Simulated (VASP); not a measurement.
# Sc (Fd-3m) in VASP: notebook

Sc is run at these levels: PBE; tasks: single point.

Program: VASP 6.6.1. These are calculated values, not measurements. Logs are shortened: lines on timing, memory, paths and dates and some standing lists are left out, and cuts for length are marked.

## Step 1: The cell of the first run

Symmetry: Fd-3m, No. 227, cubic system. The conventional cell has a = 5.007 Å, b = 5.007 Å, c = 5.007 Å, α = 90.00°, β = 90.00°, γ = 90.00°. Sc (site symmetry -43m) has 4 Sc at 2.17 Å within 2.9 Å.

This isn't the form of Sc at room conditions, which is hcp.

## Step 2: Single point, PBE (15.69 Å³/atom)

The input, INCAR:

```
SYSTEM = Sc
PREC     = Accurate       ! precision mode
ENCUT    = 520            ! plane-wave cutoff, eV
EDIFF    = 1E-7           ! SCF threshold, eV
ISMEAR   = -1             ! smearing method
SIGMA    = 0.08           ! smearing width, eV
LREAL    = .FALSE.        ! projectors in reciprocal space
LASPH    = .TRUE.         ! aspherical terms in the spheres
NELM     = 80             ! most SCF steps
ALGO     = Normal         ! electronic algorithm
ISIF     = 2              ! what is computed and relaxed
LWAVE    = .FALSE.        ! write WAVECAR
LCHARG   = .FALSE.        ! write CHGCAR
GGA      = PE             ! functional
NBANDS   = 18             ! bands
```

The input, KPOINTS:

```
regular mesh
0
G
  12 12 12
  0 0 0
```

The input, POSCAR:

```
Sc
1.0
    0.0000000000      2.5035528723      2.5035528723
    2.5035528723      0.0000000000      2.5035528723
    2.5035528723      2.5035528723      0.0000000000
Sc
2
Direct
   -0.1250000000     -0.1250000000     -0.1250000000
    0.1250000000      0.1250000000      0.1250000000
```

Potentials or basis: VASP PAW PBE potentials, release 64 (Sc_sv).

Launch:

```console
$ cat potpaw_PBE.64/Sc_sv/POTCAR > POTCAR
$ mpirun -np 1 vasp_std > vasp.out
```

OUTCAR:

```text
SYSTEM = Sc
   PREC = Accurate
   ENCUT = 520
   EDIFF = 1E-7
   ISMEAR = -1
   LREAL = .FALSE.
   LASPH = .TRUE.
   NELM = 80
   ISIF = 2
   GGA = PE

 ion  position               nearest neighbor table
   1  0.875  0.875  0.875-   2 2.17   2 2.17   2 2.17   2 2.17
   2  0.125  0.125  0.125-   1 2.17   1 2.17   1 2.17   1 2.17

  LATTYP: Found a face centered cubic cell.
 ALAT       =     5.0071057446

  Lattice vectors:

 A1 = (   0.0000000000,   2.5035528723,   2.5035528723)
 A2 = (   2.5035528723,   0.0000000000,   2.5035528723)
 A3 = (   2.5035528723,   2.5035528723,   0.0000000000)

Analysis of symmetry for initial positions (statically):
=====================================================================
 Subroutine PRICEL returns:
 Original cell was already a primitive cell.

 Routine SETGRP: Setting up the symmetry group for a
 face centered cubic supercell.

 Subroutine GETGRP returns: Found 48 space group operations
 (whereof 12 operations were pure point group operations)
 out of a pool of 48 trial point group operations.

The static configuration has the point symmetry D_3d.
 The point group associated with its full space group is O_h .

Analysis of symmetry for dynamics (positions and initial velocities):
=====================================================================
 Subroutine PRICEL returns:
 Original cell was already a primitive cell.

 Routine SETGRP: Setting up the symmetry group for a
 face centered cubic supercell.

 Subroutine GETGRP returns: Found 48 space group operations
 (whereof 12 operations were pure point group operations)
 out of a pool of 48 trial point group operations.

The dynamic configuration has the point symmetry D_3d.
 The point group associated with its full space group is O_h .

 Subroutine INISYM returns: Found 48 space group operations
 (whereof 12 operations are pure point group operations),
 and found     1 'primitive' translations

----------------------------------------------------------------------------------------

                                     Primitive cell

  volume of cell :      31.3834

  direct lattice vectors                    reciprocal lattice vectors
     0.000000000  2.503552872  2.503552872    -0.199716174  0.199716174  0.199716174
     2.503552872  0.000000000  2.503552872     0.199716174 -0.199716174  0.199716174
     2.503552872  2.503552872  0.000000000     0.199716174  0.199716174 -0.199716174

  length of vectors
     3.540558426  3.540558426  3.540558426     0.345918560  0.345918560  0.345918560

  position of ions in fractional coordinates (direct lattice)
     0.875000000  0.875000000  0.875000000
     0.125000000  0.125000000  0.125000000

  ion indices of the primitive-cell ions
   primitive index   ion index
                 1           1
                 2           2

----------------------------------------------------------------------------------------

 KPOINTS: regular mesh

Automatic generation of k-mesh.
 Grid dimensions read from file:
 generate k-points for:   12   12   12

 Generating k-lattice:

  Cartesian coordinates                     Fractional coordinates (reciprocal lattice)
    -0.016643014  0.016643014  0.016643014     0.083333333  0.000000000  0.000000000
     0.016643014 -0.016643014  0.016643014     0.000000000  0.083333333  0.000000000
     0.016643014  0.016643014 -0.016643014     0.000000000  0.000000000  0.083333333

  Length of vectors
     0.028826547  0.028826547  0.028826547

  Shift w.r.t. Gamma in fractional coordinates (k-lattice)
     0.000000000  0.000000000  0.000000000

 Subroutine IBZKPT returns following result:
 ===========================================

 Found     72 irreducible k-points:

 Following reciprocal coordinates:
            Coordinates               Weight
  0.000000  0.000000  0.000000      1.000000
  0.083333  0.000000  0.000000      8.000000
  0.166667  0.000000  0.000000      8.000000
  0.250000  0.000000  0.000000      8.000000
  0.333333  0.000000  0.000000      8.000000
  0.416667  0.000000  0.000000      8.000000
[... 16 lines left out ...]
  0.500000  0.166667  0.000000     24.000000
 -0.416667  0.166667  0.000000     24.000000
 [... further k-points ...]
   k-points           NKPTS =     72   k-points in BZ     NKDIM =     72   number of bands    NBANDS=     18
   number of dos      NEDOS =    301   number of ions     NIONS =      2
   total plane-waves  NPLWV =  21952
   dimension x,y,z NGX =    28 NGY =   28 NGZ =   28
   dimension x,y,z NGXF=    56 NGYF=   56 NGZF=   56
   ions per type =               2
   NGX,Y,Z   is equivalent  to a cutoff of  13.15, 13.15, 13.15 a.u.
   NGXF,Y,Z  is equivalent  to a cutoff of  26.29, 26.29, 26.29 a.u.
 SYSTEM =  Sc
   PREC   = accura    normal or accurate (medium, high low for compatibility)
   ISTART =      0    job   : 0-new  1-cont  2-samecut
   ICHARG =      2    charge: 1-file 2-atom 10-const
   ISPIN  =      1    spin polarized calculation?
   LNONCOLLINEAR =      F non collinear calculations
   LSORBIT =      F    spin-orbit coupling
   LASPH  =      T    aspherical Exc in radial PAW
   ENCUT  =  520.0 eV  38.22 Ry    6.18 a.u.   6.58  6.58  6.58*2*pi/ulx,y,z
   NELM   =     80;   NELMIN=  2; NELMDL= -5     # of ELM steps
   EDIFF  = 0.1E-06   stopping-criterion for ELM
   LREAL  =      F    real-space projection
   EDIFFG = 0.1E-05   stopping-criterion for IOM
   NSW    =      0    number of steps for IOM
   IBRION =     -1    ionic relax: 0-MD 1-quasi-New 2-CG
   NFREE  =      0    steps in history (QN), initial steepest desc. (CG)
   ISIF   =      2    stress and relaxation
   ISYM   =      2    0-nonsym 1-usesym 2-fastsym
   POTIM  = 0.5000    time-step for ionic-motion
   TEBEG  =    0.0;   TEEND  =   0.0 temperature during run
   PSTRESS=    0.0 pullay stress
   NELECT =      22.0000    total number of electrons
   NUPDOWN=      -1.0000    fix difference up-down
   EMIN   =  10.00;   EMAX   =-10.00  energy-range for DOS
   EFERMI =   0.00;   METHOD = LEGACY
   ISMEAR =    -1;   SIGMA  =   0.08  broadening in eV -4-tet -1-fermi 0-gaus
   EFERMI_NEDOS =   21; number of points for ismear=-14 and -15
   IALGO  =     38    algorithm
   IMIX   =      4    mixing-type and parameters
     AMIX     =   0.40;   BMIX     =  1.00
     AMIX_MAG =   1.60;   BMIX_MAG =  1.00
  volume/ion in A,a.u.               =      15.69       105.89
  Fermi-wavevector in a.u.,A,eV,Ry     =   1.454283  2.748197 28.775497  2.114939
  Thomas-Fermi vector in A             =   2.571452
   LORBIT       =      0    0 simple, 1 ext, 2 COOP (PROOUT), +10 PAW based schemes
   GGA     = PE    functional components
   LHFCALC =     F    Hartree Fock is set to
   AEXX    =    0.0000 exact exchange contribution
   IVDW    =     0    specifies the selected vdW correction
   LEPSILON=     F    determine dielectric tensor
   LRPA    =     F    only Hartree local field effects (RPA)
 non-spin polarized calculation
  energy-cutoff  :      520.00
  volume of cell :       31.38
 maximum number of plane-waves:       872
 NGX is ok and might be reduce to    28

 number of electron      22.0000004 magnetization

 Free energy of the ion-electron system (eV)
  ---------------------------------------------------
  ext. energy  EPLUGINS =         0.00000000
  ---------------------------------------------------
  free energy    TOTEN  =        -6.84889898 eV

  energy without entropy =       -6.81522208  energy(sigma->0) =       -6.83206053

 E-fermi :   6.8750     XC(G=0): -11.6057

 val. band max:        6.8698578204   @ k =  -0.3333   0.0833   0.0000
 cond. band min:       6.8904358451   @ k =   0.5000   0.4167   0.0000
 fundamental gap:      0.0205780247
 Fermi energy:         6.8749500082

 k-point     1 :       0.0000    0.0000    0.0000
  band No.  band energies     occupation
      1     -43.5029      2.00000
      2     -41.0444      2.00000
      3     -22.3198      2.00000
      4     -22.3198      2.00000
      5     -22.3198      2.00000
      6     -20.0329      2.00000
[... 10 lines left out ...]
     17      10.1930      0.00000
     18      13.9043      0.00000

 k-point     2 :       0.0833    0.0000    0.0000
  band No.  band energies     occupation
      1     -43.4743      2.00000
      2     -41.0794      2.00000
      3     -22.3471      2.00000
      4     -22.3471      2.00000
      5     -22.3281      2.00000
      6     -20.0189      2.00000
[... 10 lines left out ...]
     17      10.1393      0.00000
     18      13.8915      0.00000

 k-point     3 :       0.1667    0.0000    0.0000
  band No.  band energies     occupation
      1     -43.3916      2.00000
      2     -41.1794      2.00000
      3     -22.4180      2.00000
      4     -22.4180      2.00000
      5     -22.3536      2.00000
      6     -19.9758      2.00000
[... 10 lines left out ...]
     17      10.0758      0.00000
     18      13.8441      0.00000

 k-point     4 :       0.2500    0.0000    0.0000
  band No.  band energies     occupation
      1     -43.2655      2.00000
      2     -41.3291      2.00000
      3     -22.5076      2.00000
      4     -22.5076      2.00000
      5     -22.3950      2.00000
      6     -19.9072      2.00000
[... 10 lines left out ...]
     17      10.2677      0.00000
     18      13.7381      0.00000

 k-point     5 :       0.3333    0.0000    0.0000
  band No.  band energies     occupation
      1     -43.1170      2.00000
      2     -41.5010      2.00000
      3     -22.5904      2.00000
      4     -22.5904      2.00000
      5     -22.4427      2.00000
      6     -19.8283      2.00000
[... 10 lines left out ...]
     17      10.7871      0.00000
     18      13.5469      0.00000

 k-point     6 :       0.4167    0.0000    0.0000
  band No.  band energies     occupation
      1     -42.9850      2.00000
      2     -41.6500      2.00000
      3     -22.6474      2.00000
      4     -22.6474      2.00000
      5     -22.4809      2.00000
      6     -19.7647      2.00000
[... 10 lines left out ...]
     17      11.3723      0.00000
     18      13.2822      0.00000

 k-point     7 :       0.5000    0.0000    0.0000
  band No.  band energies     occupation
      1     -42.9287      2.00000
      2     -41.7125      2.00000
      3     -22.6676      2.00000
      4     -22.6676      2.00000
      5     -22.4955      2.00000
      6     -19.7402      2.00000
[... 10 lines left out ...]
     17      11.6639      0.00000
     18      13.1168      0.00000

 k-point     8 :       0.0833    0.0833    0.0000
  band No.  band energies     occupation
      1     -43.4646      2.00000
      2     -41.0913      2.00000
      3     -22.3824      2.00000
      4     -22.3824      2.00000
      5     -22.2746      2.00000
      6     -20.0770      2.00000
[... 10 lines left out ...]
     17      10.1714      0.00000
     18      13.7301      0.00000
[... 229 lines left out ...]
     17      10.2141      0.00000
     18      13.1970      0.00000

 k-point    20 :       0.2500    0.1667    0.0000
  band No.  band energies     occupation
      1     -43.2537      2.00000
      2     -41.3430      2.00000
      3     -22.6400      2.00000
      4     -22.6287      2.00000
      5     -22.0757      2.00000
      6     -20.2567      2.00000
[... 10 lines left out ...]
     17      10.3954      0.00000
     18      12.8698      0.00000

 k-point    21 :       0.3333    0.1667    0.0000
  band No.  band energies     occupation
      1     -43.1177      2.00000
      2     -41.5002      2.00000
      3     -22.7621      2.00000
      4     -22.7079      2.00000
      5     -22.0301      2.00000
      6     -20.2656      2.00000
[... 10 lines left out ...]
     17      10.8530      0.00000
     18      12.5946      0.00000

 k-point    22 :       0.4167    0.1667    0.0000
  band No.  band energies     occupation
      1     -42.9679      2.00000
      2     -41.6689      2.00000
      3     -22.8795      2.00000
      4     -22.7572      2.00000
      5     -22.0070      2.00000
      6     -20.2420      2.00000
[... 10 lines left out ...]
     17      11.3067      0.00000
     18      12.5434      0.00000

 k-point    23 :       0.5000    0.1667    0.0000
  band No.  band energies     occupation
      1     -42.8512      2.00000
      2     -41.7974      2.00000
      3     -22.9641      2.00000
      4     -22.7670      2.00000
      5     -22.0072      2.00000
      6     -20.2029      2.00000
[... 10 lines left out ...]
     17      11.1986      0.00000
     18      13.0534      0.00000

 k-point    24 :      -0.4167    0.1667    0.0000
  band No.  band energies     occupation
      1     -42.8342      2.00000
      2     -41.8159      2.00000
      3     -22.9954      2.00000
      4     -22.7358      2.00000
      5     -22.0287      2.00000
      6     -20.1645      2.00000
[... 10 lines left out ...]
     17      11.1935      0.00000
     18      12.5483      0.00000

 [... further k-points ...]

------------------------ aborting loop because EDIFF is reached ----------------------------------------

  FORCE on cell =-STRESS in cart. coord.  units (eV):
  Direction    XX          YY          ZZ          XY          YZ          ZX
  --------------------------------------------------------------------------------------
  -------------------------------------------------------------------------------------
  Total        6.0848912      6.0848912      6.0848912      0.0000000      0.0000000      0.0000000
  in kB      310.6440926    310.6440926    310.6440926      0.0000000      0.0000000      0.0000000
  external PRESSURE =     310.6440926 kB  Pullay stress =       0.0000000 kB

 VOLUME and BASIS-vectors are now :
 -----------------------------------------------------------------------------
  energy-cutoff  :      520.00
  volume of cell :       31.38
      direct lattice vectors                 reciprocal lattice vectors
     0.000000000  2.503552872  2.503552872    -0.199716174  0.199716174  0.199716174
     2.503552872  0.000000000  2.503552872     0.199716174 -0.199716174  0.199716174
     2.503552872  2.503552872  0.000000000     0.199716174  0.199716174 -0.199716174

 POSITION                                       TOTAL-FORCE (eV/Angst)
 -----------------------------------------------------------------------------------
      4.38122      4.38122      4.38122         0.000000     -0.000000      0.000000
      0.62589      0.62589      0.62589        -0.000000      0.000000     -0.000000
 -----------------------------------------------------------------------------------
    total drift:                                0.000000     -0.000000     -0.000000

  FREE ENERGIE OF THE ION-ELECTRON SYSTEM (eV)
  ---------------------------------------------------
  free  energy   TOTEN  =        -6.8488989817 eV

  energy  without entropy=       -6.8152220758  energy(sigma->0) =       -6.83206053
```

Run time: 75 s. Hardware: 1 thread of Oxide Virtual Turin-like, shared host; peak memory 0.14 GiB.

Results:

```
Free energy            : -6.8489 eV
Pressure               : 31.1 GPa
Band gap on the k mesh : zero (bands 11 and 12 overlap by 1.43 eV)
```

Levels at points of the mesh, in eV from the Fermi level:
| k point | band 7 | band 8 | band 9 | band 10 | band 11 | band 12 | band 13 | band 14 | band 15 | band 16 |
| --- | --- | --- | --- | --- | --- | --- | --- | --- | --- | --- |
| (0.00, 0.00, 0.00) | -26.91 | -26.91 | -5.23 | -1.41 | -1.41 | 0.42 | 0.42 | 0.42 | 3.32 | 3.32 |
| (0.50, 0.00, 0.00) | -26.49 | -26.49 | -2.46 | -1.33 | -1.33 | -0.94 | 0.03 | 0.03 | 2.44 | 4.79 |
| (0.50, 0.50, 0.00) | -26.04 | -26.04 | -3.36 | -3.36 | 0.13 | 0.13 | 2.31 | 2.31 | 2.90 | 2.90 |

Caveat: the cell stands under pressure.

## Step 3: Single point, PBE (18.13 Å³/atom)

This run uses another cell than the first one, of 18.13 Å³/atom.

The input, INCAR:

```
PREC = Accurate
ENCUT = 520
EDIFF = 1E-6
ISMEAR = -1
SIGMA = 0.08
LREAL = False
LASPH = True
NELM = 100
ALGO = Normal
ISIF = 2
LWAVE = False
LCHARG = False
GGA = PE
NBANDS = 18
```

The input, KPOINTS:

```
Automatic mesh
0
Gamma
  12 12 12
```

The input, POSCAR:

```
Sc
1.0
    0.0000000000      2.6271631527      2.6271631527
    2.6271631527      0.0000000000      2.6271631527
    2.6271631527      2.6271631527      0.0000000000
Sc
2
Direct
   -0.1250000000     -0.1250000000     -0.1250000000
    0.1250000000      0.1250000000      0.1250000000
```

Potentials or basis: VASP PAW PBE potentials, release 64 (Sc_sv).

Launch:

```console
$ cat potpaw_PBE.64/Sc_sv/POTCAR > POTCAR
$ mpirun -np 1 vasp_std > vasp.out
```

Run time: 63 s. Hardware: 1 thread of Oxide Virtual Turin-like, shared host; peak memory 0.15 GiB.

The run converged. Its results:

| Quantity | Value |
| --- | --- |
| Free energy | -7.5379 eV |
| Pressure | 16.0 GPa |
| Band gap on the k mesh | zero (bands 11 and 12 overlap by 1.59 eV) |

Levels at points of the mesh, in eV from the Fermi level:
```tsv
k point	band 9	band 10	band 11	band 12	band 13	band 14
(0.00, 0.00, 0.00)	-5.06	-1.02	-1.02	0.38	0.38	0.38
(0.50, 0.00, 0.00)	-2.09	-1.17	-1.00	-1.00	0.17	0.17
(0.50, 0.50, 0.00)	-2.79	-2.79	0.28	0.28	1.99	1.99
```

Caveat: the cell stands under pressure.

[end of part 1 of 2]

The gap in the log of VASP goes by the Fermi energy; the results here count the filled bands.